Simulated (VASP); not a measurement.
**ZrTa3N4: single point with PBE**

ZrTa3N4:

```
Zr Ta N
1.0
     0.00000    4.41501    4.41501
     4.41501    0.00000    4.41501
     4.41501    4.41501    0.00000
Zr Ta N
1 3 4
Cartesian
  4.4150 4.4150 4.4150
  6.6225 6.6225 6.6225
  2.2075 2.2075 2.2075
  0.0000 0.0000 0.0000
  3.2863 3.2863 3.2863
  5.5437 5.5437 3.2863
  5.5437 3.2863 5.5437
  3.2863 5.5437 5.5437
```

The cell was generated, and may not be a known phase.

* Program: VASP 6.6.1
* Task: single point
* Functional: PBE
* Potentials or basis: VASP PAW PBE potentials, release 64 (Zr_sv, Ta_pv, N)
* Cutoff: 600 eV
* k mesh: 3 × 3 × 3
* Occupations: gaussian, width 0.15 eV
* Spin: no spin polarisation
* Dipole correction: no
* Further INCAR settings: ALGO = Normal; EDIFF = 1e-06; NBANDS = 42

```json
{
 "Pressure": "0.4 GPa",
 "Largest force": "0.125 eV/Å",
 "Band gap on the k mesh": "zero (an odd number of electrons rules out a gap without spin polarisation)"
}
```

Forces in eV/Å, atoms in the order of the input:
```
Zr   0.000  0.000  0.000
Ta   0.000  0.000  0.000
Ta   0.000  0.000  0.000
Ta   0.000  0.000  0.000
N    0.072  0.072  0.072
N   -0.072 -0.072  0.072
N   -0.072  0.072 -0.072
N    0.072 -0.072 -0.072
```

Levels at points of the mesh, in eV from the Fermi level:
| k point | band 30 | band 31 | band 32 | band 33 | band 34 | band 35 | band 36 | band 37 |
| --- | --- | --- | --- | --- | --- | --- | --- | --- |
| (0.00, 0.00, 0.00) | -0.41 | -0.10 | -0.10 | -0.10 | 0.43 | 0.43 | 0.97 | 0.97 |

It took 83 s on 1 thread of Intel(R) Xeon(R) Processor (Emerald Rapids) (shared host), peak memory 0.36 GiB.

Caveat: the k points lie up to 0.41 Å⁻¹ apart, too coarse for converged energies and pressures of a metal; spin-orbit coupling is left out, which moves the levels of the heavy elements; an odd number of electrons without spin polarisation forces a metal; a magnetic or distorted state may lie lower.
